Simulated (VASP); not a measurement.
# FeO (Fm-3m) in VASP: notebook, part 2 of 2

VASP 6.6.1. The steps go on from the part before.

### Step 5. Single point, HSE06, collinear spin, ferromagnetic start

This run uses another cell than the first one, of 9.81 Å³/atom.

Input file POSCAR:

```
FeO
1.0
    0.0000000000      2.1409337923      2.1409337923
    2.1409337923      0.0000000000      2.1409337923
    2.1409337923      2.1409337923      0.0000000000
Fe O
1 1
Direct
    0.0000000000      0.0000000000      0.0000000000
    0.5000000000      0.5000000000      0.5000000000
```

Input file INCAR.step1:

```
ALGO     = Normal         # electronic algorithm
EDIFF    = 1E-5           # SCF threshold, eV
ENCUT    = 520            # plane-wave cutoff, eV
GGA      = PE             # functional
ISIF     = 2              # what is computed and relaxed
ISMEAR   = -1             # smearing method
ISPIN    = 2              # spin polarisation
LASPH    = True           # aspherical terms in the spheres
LMAXMIX  = 4              # l up to which the mixer works
LORBIT   = 11             # projections on sites
LREAL    = False          # projectors in reciprocal space
LWAVE    = True           # write WAVECAR
MAGMOM   = 3 0            # initial moments
NBANDS   = 18             # bands
NELM     = 150            # most SCF steps
PREC     = Accurate       # precision mode
SIGMA    = 0.05           # smearing width, eV
```

Input file INCAR.step2:

```
ALGO     = Normal         # electronic algorithm
EDIFF    = 1E-6           # SCF threshold, eV
ENCUT    = 520            # plane-wave cutoff, eV
GGA      = PE             # functional
HFSCREEN = 0.2079         # screening, 1/A
ISIF     = 2              # what is computed and relaxed
ISMEAR   = -1             # smearing method
ISPIN    = 2              # spin polarisation
ISTART   = 1            
LASPH    = True           # aspherical terms in the spheres
LCHARG   = True           # write CHGCAR
LELF     = True           # ELF
LHFCALC  = True           # exact exchange
LMAXMIX  = 4              # l up to which the mixer works
LORBIT   = 11             # projections on sites
LREAL    = False          # projectors in reciprocal space
LVHAR    = True         
LWAVE    = False          # write WAVECAR
MAGMOM   = 3 0            # initial moments
NBANDS   = 18             # bands
NELM     = 150            # most SCF steps
PREC     = Accurate       # precision mode
PRECFOCK = Normal       
SIGMA    = 0.05           # smearing width, eV
```

Input file KPOINTS:

```
k-points
0
Gamma
  6 6 6
```

Started as:

```sh
$ cat potpaw_PBE.64/Fe/POTCAR potpaw_PBE.64/O/POTCAR > POTCAR
$ cp INCAR.step1 INCAR
$ mpirun -np 1 vasp_std > vasp.out
$ cp INCAR.step2 INCAR
$ mpirun -np 1 vasp_std > vasp.out
```

Run time: 61 min. Hardware: 1 thread of AMD EPYC 7R43 (Zen 3), shared host; peak memory 0.23 GiB.

Results (log left out):

```yaml
Free_energy: -21.0735 eV
Pressure: -3.1 GPa
Band_gap_on_the_k_mesh: zero (filled and empty bands overlap)
Net_moment: 4.00 μB per cell
Site_moments: Fe +3.72; O +0.26 μB
Valence_electrons_inside_the_program's_atomic_spheres: Fe 6.72; O 5.05
```

Levels at points of the mesh, in eV from the Fermi level:
Spin up:
```tsv
k point	band 6	band 7	band 8	band 9	band 10	band 11	band 12	band 13
(0.00, 0.00, 0.00)	-7.30	-5.69	-5.69	-5.69	0.02	15.65	17.24	17.24
(0.50, 0.00, 0.00)	-6.55	-5.62	-2.82	-2.82	4.01	9.12	12.86	12.86
(0.50, 0.50, 0.00)	-6.93	-6.34	-6.28	-6.28	5.51	9.27	10.53	15.53
```
Spin down:
```tsv
k point	band 3	band 4	band 5	band 6	band 7	band 8
(0.00, 0.00, 0.00)	-4.87	-4.87	-1.14	-1.14	-1.14	0.76
(0.50, 0.00, 0.00)	-6.83	-6.83	0.67	0.67	0.83	4.14
(0.50, 0.50, 0.00)	-6.26	-6.26	-3.04	1.26	1.26	1.95
```

Caveat: the k points lie up to 0.42 Å⁻¹ apart, too coarse for converged energies and pressures of a metal; the PAW data sets were made with another functional, which shifts forces and pressure a little; a cell with one magnetic atom can't hold antiferromagnetic order, which such compounds often take.

### Step 6. Single point, r2SCANh, collinear spin, ferromagnetic start

This run uses another cell than the first one, of 9.41 Å³/atom.

Input file POSCAR:

```
FeO
1.0
    0.0000000000      2.1113998987      2.1113998987
    2.1113998987      0.0000000000      2.1113998987
    2.1113998987      2.1113998987      0.0000000000
Fe O
1 1
Direct
    0.0000000000      0.0000000000      0.0000000000
    0.5000000000      0.5000000000      0.5000000000
```

Input file INCAR.step1:

```
PREC = Accurate
ENCUT = 520
EDIFF = 1E-5
ISMEAR = -1
SIGMA = 0.05
LREAL = F
LASPH = T
NELM = 150
ALGO = Normal
ISIF = 2
LWAVE = T
LCHARG = F
ISPIN = 2
MAGMOM = 3 0
LORBIT = 11
LMAXMIX = 4
NBANDS = 18
GGA = PE
```

Input file INCAR.step2:

```
PREC = Accurate
ENCUT = 520
EDIFF = 1E-6
ISMEAR = -1
SIGMA = 0.05
LREAL = F
LASPH = T
NELM = 150
ALGO = Normal
ISIF = 2
LWAVE = F
LCHARG = F
ISPIN = 2
MAGMOM = 3 0
LORBIT = 11
LMAXMIX = 4
METAGGA = R2SCAN
LHFCALC = T
AEXX = 0.1
LMIXTAU = T
PRECFOCK = Normal
NBANDS = 18
ISTART = 1
```

Input file KPOINTS:

```
regular mesh
0
Gamma
  6 6 6
```

Potentials or basis: VASP PAW PBE potentials, release 64 (Fe, O).

Started as:

```sh
$ cat potpaw_PBE.64/Fe/POTCAR potpaw_PBE.64/O/POTCAR > POTCAR
$ cp INCAR.step1 INCAR
$ mpirun -np 1 vasp_std > vasp.out
$ cp INCAR.step2 INCAR
$ mpirun -np 1 vasp_std > vasp.out
```

OUTCAR:

```text
PREC = Accurate
   ENCUT = 520
   EDIFF = 1E-6
   ISMEAR = -1
   LREAL = F
   LASPH = T
   NELM = 150
   ISIF = 2
   ISPIN = 2
   LORBIT = 11
   METAGGA = R2SCAN
   LHFCALC = T
   AEXX = 0.1
   PRECFOCK = Normal
   ISTART = 1

 ion  position               nearest neighbor table
   1  0.000  0.000  0.000-   2 2.11   2 2.11   2 2.11   2 2.11   2 2.11   2 2.11
   2  0.500  0.500  0.500-   1 2.11   1 2.11   1 2.11   1 2.11   1 2.11   1 2.11

  LATTYP: Found a face centered cubic cell.
 ALAT       =     4.2227997974

  Lattice vectors:

 A1 = (   0.0000000000,   2.1113998987,   2.1113998987)
 A2 = (   2.1113998987,   0.0000000000,   2.1113998987)
 A3 = (   2.1113998987,   2.1113998987,   0.0000000000)

Analysis of symmetry for initial positions (statically):
=====================================================================
 Subroutine PRICEL returns:
 Original cell was already a primitive cell.

 Routine SETGRP: Setting up the symmetry group for a
 face centered cubic supercell.

 Subroutine GETGRP returns: Found 48 space group operations
 (whereof 48 operations were pure point group operations)
 out of a pool of 48 trial point group operations.

The static configuration has the point symmetry O_h .

Analysis of symmetry for dynamics (positions and initial velocities):
=====================================================================
 Subroutine PRICEL returns:
 Original cell was already a primitive cell.

 Routine SETGRP: Setting up the symmetry group for a
 face centered cubic supercell.

 Subroutine GETGRP returns: Found 48 space group operations
 (whereof 48 operations were pure point group operations)
 out of a pool of 48 trial point group operations.

The dynamic configuration has the point symmetry O_h .

Analysis of structural, dynamic, and magnetic symmetry:
=====================================================================
 Subroutine PRICEL returns:
 Original cell was already a primitive cell.

 Routine SETGRP: Setting up the symmetry group for a
 face centered cubic supercell.

 Subroutine GETGRP returns: Found 48 space group operations
 (whereof 48 operations were pure point group operations)
 out of a pool of 48 trial point group operations.

The overall configuration has the point symmetry O_h .

 Subroutine INISYM returns: Found 48 space group operations
 (whereof 48 operations are pure point group operations),
 and found     1 'primitive' translations

----------------------------------------------------------------------------------------

                                     Primitive cell

  volume of cell :      18.8253

  direct lattice vectors                    reciprocal lattice vectors
     0.000000000  2.111399899  2.111399899    -0.236809711  0.236809711  0.236809711
     2.111399899  0.000000000  2.111399899     0.236809711 -0.236809711  0.236809711
     2.111399899  2.111399899  0.000000000     0.236809711  0.236809711 -0.236809711

  length of vectors
     2.985970372  2.985970372  2.985970372     0.410166451  0.410166451  0.410166451

  position of ions in fractional coordinates (direct lattice)
     0.000000000  0.000000000  0.000000000
[... 70 lines left out ...]
   LREAL  =      F    real-space projection
   EDIFFG = 0.1E-04   stopping-criterion for IOM
   NSW    =      0    number of steps for IOM
   IBRION =     -1    ionic relax: 0-MD 1-quasi-New 2-CG
   NFREE  =      0    steps in history (QN), initial steepest desc. (CG)
   ISIF   =      2    stress and relaxation
   ISYM   =      3    0-nonsym 1-usesym 2-fastsym
   POTIM  = 0.5000    time-step for ionic-motion
   TEBEG  =    0.0;   TEEND  =   0.0 temperature during run
   PSTRESS=    0.0 pullay stress
   NELECT =      14.0000    total number of electrons
   NUPDOWN=      -1.0000    fix difference up-down
   EMIN   =  10.00;   EMAX   =-10.00  energy-range for DOS
   EFERMI =   0.00;   METHOD = LEGACY
   ISMEAR =    -1;   SIGMA  =   0.05  broadening in eV -4-tet -1-fermi 0-gaus
   EFERMI_NEDOS =   21; number of points for ismear=-14 and -15
   IALGO  =     38    algorithm
   IMIX   =      1    mixing-type and parameters
     AMIX     =   0.40;   BMIX     =  1.00
     AMIX_MAG =   1.60;   BMIX_MAG =  1.00
  volume/ion in A,a.u.               =       9.41        63.52
  Fermi-wavevector in a.u.,A,eV,Ry     =   1.483214  2.802867 29.931761  2.199922
  Thomas-Fermi vector in A             =   2.596903
   LORBIT       =     11    0 simple, 1 ext, 2 COOP (PROOUT), +10 PAW based schemes
   METAGGA = R2SCAN    functional components
   LHFCALC =     T    Hartree Fock is set to
   PRECFOCK=normal    Normal, Fast or Accurate (Low or Medium for compatibility)
   ENCUT4O =  -1.0   cutoff for four orbital integrals eV
   NKREDX  =     1    reduce k-point grid by
   NKREDY  =     1    reduce k-point grid by
   NKREDZ  =     1    reduce k-point grid by
   AEXX    =    0.1000 exact exchange contribution
   HFSCREEN=    0.0000 screening length (either q_TF or 0.3 A-1)
   HFSCREENC=   0.0000 screening length for correlation (either q_TF or 0.3 A-1)
   ENCUTFOCK=  -1.0 apply spherical cutoff to Coloumb kernel
   IVDW    =     0    specifies the selected vdW correction
   LEPSILON=     F    determine dielectric tensor
   LRPA    =     F    only Hartree local field effects (RPA)
 spin polarized calculation
  energy-cutoff  :      520.00
  volume of cell :       18.83
 maximum number of plane-waves:       531
 NGX is ok and might be reduce to    24
  NGX = 18; NGY = 18; NGZ = 18

 number of electron      14.0000002 magnetization       3.9999533

 Free energy of the ion-electron system (eV)
  ---------------------------------------------------
  ext. energy  EPLUGINS =         0.00000000
  ---------------------------------------------------
  free energy    TOTEN  =       -25.16483924 eV

  energy without entropy =      -25.16047881  energy(sigma->0) =      -25.16265902

 E-fermi :   7.5003     XC(G=0): -11.9770

 val. band max:        7.4448510872   @ k =  -0.3333   0.3333   0.1667
 cond. band min:       7.6997680146   @ k =  -0.3333   0.3333   0.1667
 fundamental gap:      0.2549169274
 Fermi energy:         7.5002647476

 spin component 1

 k-point     1 :       0.0000    0.0000    0.0000
  band No.  band energies     occupation
      1     -16.6569      1.00000
      2       1.1494      1.00000
      3       1.1494      1.00000
      4       1.1495      1.00000
      5       1.2062      1.00000
      6       1.2062      1.00000
[... 312 lines left out ...]
      4      -0.9702      1.00000
      5       1.8429      1.00000
      6       2.0748      1.00000
[... 10 lines left out ...]
     17      38.6192      0.00000
     18      38.7075      0.00000
 Fermi energy:         7.5002647476

 spin component 2

 k-point     1 :       0.0000    0.0000    0.0000
  band No.  band energies     occupation
      1     -16.0701      1.00000
      2       2.7359      1.00000
      3       2.7359      1.00000
      4       2.7359      1.00000
      5       6.3377      1.00000
      6       6.3377      1.00000
[... 313 lines left out ...]
      5       6.2248      1.00000
      6       8.2632      0.00000
[... 10 lines left out ...]
     17      38.9131      0.00000
     18      40.0275      0.00000

------------------------ aborting loop because EDIFF is reached ----------------------------------------

  FORCE on cell =-STRESS in cart. coord.  units (eV):
  Direction    XX          YY          ZZ          XY          YZ          ZX
  --------------------------------------------------------------------------------------
  -------------------------------------------------------------------------------------
  Total        0.6012489      0.6012489      0.6012489      0.0000000      0.0000000      0.0000000
  in kB       51.1709395     51.1709395     51.1709395      0.0000000      0.0000000      0.0000000
  external PRESSURE =      51.1709395 kB  Pullay stress =       0.0000000 kB

 VOLUME and BASIS-vectors are now :
 -----------------------------------------------------------------------------
  energy-cutoff  :      520.00
  volume of cell :       18.83
      direct lattice vectors                 reciprocal lattice vectors
     0.000000000  2.111399899  2.111399899    -0.236809711  0.236809711  0.236809711
     2.111399899  0.000000000  2.111399899     0.236809711 -0.236809711  0.236809711
     2.111399899  2.111399899  0.000000000     0.236809711  0.236809711 -0.236809711

 POSITION                                       TOTAL-FORCE (eV/Angst)
 -----------------------------------------------------------------------------------
      0.00000      0.00000      0.00000         0.000000      0.000000      0.000000
      2.11140      2.11140      2.11140        -0.000000     -0.000000     -0.000000
 -----------------------------------------------------------------------------------
    total drift:                                0.000001      0.000001      0.000001

  FREE ENERGIE OF THE ION-ELECTRON SYSTEM (eV)
  ---------------------------------------------------
  free  energy   TOTEN  =       -25.1648392428 eV

  energy  without entropy=      -25.1604788063  energy(sigma->0) =      -25.16265902

 total charge

# of ion       s       p       d       tot
------------------------------------------
    1        0.297   0.409   6.095   6.801
    2        1.558   3.529   0.000   5.087
--------------------------------------------------
tot          1.855   3.939   6.095  11.888

 magnetization (x)

# of ion       s       p       d       tot
------------------------------------------
    1        0.025   0.015   3.664   3.704
    2        0.031   0.244   0.000   0.275
--------------------------------------------------
tot          0.056   0.259   3.664   3.979
```

Wall time 84 min (1 thread of Intel Xeon Platinum 8259CL at 2.50GHz (Skylake/Cascade Lake), shared host); peak memory 0.18 GiB.

Results:

```yaml
Free_energy: -25.1648 eV
Pressure: 5.1 GPa
Band_gap_on_the_k_mesh: zero (filled and empty bands overlap)
Net_moment: 4.00 μB per cell
Site_moments: Fe +3.70; O +0.28 μB
Valence_electrons_inside_the_program's_atomic_spheres: Fe 6.80; O 5.09
```

Levels at points of the mesh, in eV from the Fermi level:
Spin up:
| k point | band 5 | band 6 | band 7 | band 8 | band 9 | band 10 | band 11 | band 12 | band 13 | band 14 |
| --- | --- | --- | --- | --- | --- | --- | --- | --- | --- | --- |
| (0.00, 0.00, 0.00) | -6.29 | -6.29 | -5.56 | -5.56 | -5.56 | 0.43 | 16.07 | 17.79 | 17.79 | 17.79 |
| (0.50, 0.00, 0.00) | -5.52 | -5.52 | -4.71 | -2.13 | -2.13 | 4.37 | 9.55 | 13.42 | 13.42 | 20.81 |
| (0.50, 0.50, 0.00) | -6.85 | -5.90 | -5.26 | -5.23 | -5.23 | 5.96 | 9.66 | 11.01 | 16.22 | 16.22 |
Spin down:
| k point | band 2 | band 3 | band 4 | band 5 | band 6 | band 7 | band 8 | band 9 |
| --- | --- | --- | --- | --- | --- | --- | --- | --- |
| (0.00, 0.00, 0.00) | -4.76 | -4.76 | -4.76 | -1.16 | -1.16 | -1.16 | 1.08 | 1.08 |
| (0.50, 0.00, 0.00) | -10.10 | -6.80 | -6.80 | 0.73 | 0.73 | 0.93 | 4.07 | 4.08 |
| (0.50, 0.50, 0.00) | -8.91 | -6.13 | -6.13 | -2.93 | 1.23 | 1.23 | 1.79 | 2.36 |

Caveat: the k points lie up to 0.43 Å⁻¹ apart, too coarse for converged energies and pressures of a metal; the PAW data sets were made with another functional, which shifts forces and pressure a little; a cell with one magnetic atom can't hold antiferromagnetic order, which such compounds often take.

### Step 7. Overview

| task | level | potentials or basis | cell | k mesh | cutoff (eV) | smearing | grid for exact exchange (PRECFOCK) | share of exact exchange | screening parameter | gap on the mesh (eV) | pressure (GPa) | moment (μB) |
| --- | --- | --- | --- | --- | --- | --- | --- | --- | --- | --- | --- | --- |
| relaxation of cell and atoms | PBE+D3(BJ) | VASP PAW PBE potentials, release 64 (Fe, O) | relaxed from a = 3.048 Å, angles 60.0°, 2 atoms | 11 × 11 × 11 | 600 | fermi-dirac 0.05 eV | - | - | - | none | 0.0 | 4.00 |
| single point | PBE | VASP PAW PBE potentials, release 64 (Fe_sv, O) | a = 3.048 Å, angles 60.0°, 2 atoms | 11 × 11 × 11 | 600 | gaussian 0.024 eV | - | - | - | none | -2.6 | 4.00 |
| single point | HSE06 | VASP PAW PBE potentials, release 64 (Fe, O) | a = 3.108 Å, angles 60.0°, 2 atoms | 6 × 6 × 6 | 520 | fermi-dirac 0.05 eV | Normal | 0.25 | 0.2079 1/Å | none | -16.0 | 4.01 |
| single point | HSE06 | VASP PAW PBE potentials, release 64 (Fe, O) | a = 3.028 Å, angles 60.0°, 2 atoms | 6 × 6 × 6 | 520 | fermi-dirac 0.05 eV | Normal | 0.25 | 0.2079 1/Å | none | -3.1 | 4.00 |
| single point | r2SCANh | VASP PAW PBE potentials, release 64 (Fe, O) | a = 2.986 Å, angles 60.0°, 2 atoms | 6 × 6 × 6 | 520 | fermi-dirac 0.05 eV | Normal | 0.1 | - | none | 5.1 | 4.00 |

Alike in all rows: spin collinear, ferromagnetic start.

Caveats: some runs use coarse meshes; a cell with one magnetic atom can't hold antiferromagnetic order, which such compounds often take; the PAW data sets were made with another functional, which shifts forces and pressure a little (at least some runs); semilocal functionals often make such compounds metallic where correlation or magnetic order opens a gap, which also shifts bond lengths (at least some runs).

Absolute energies hang on the potentials; compare differences alone.

The gap in the log of VASP goes by the Fermi energy; the results here count the filled bands.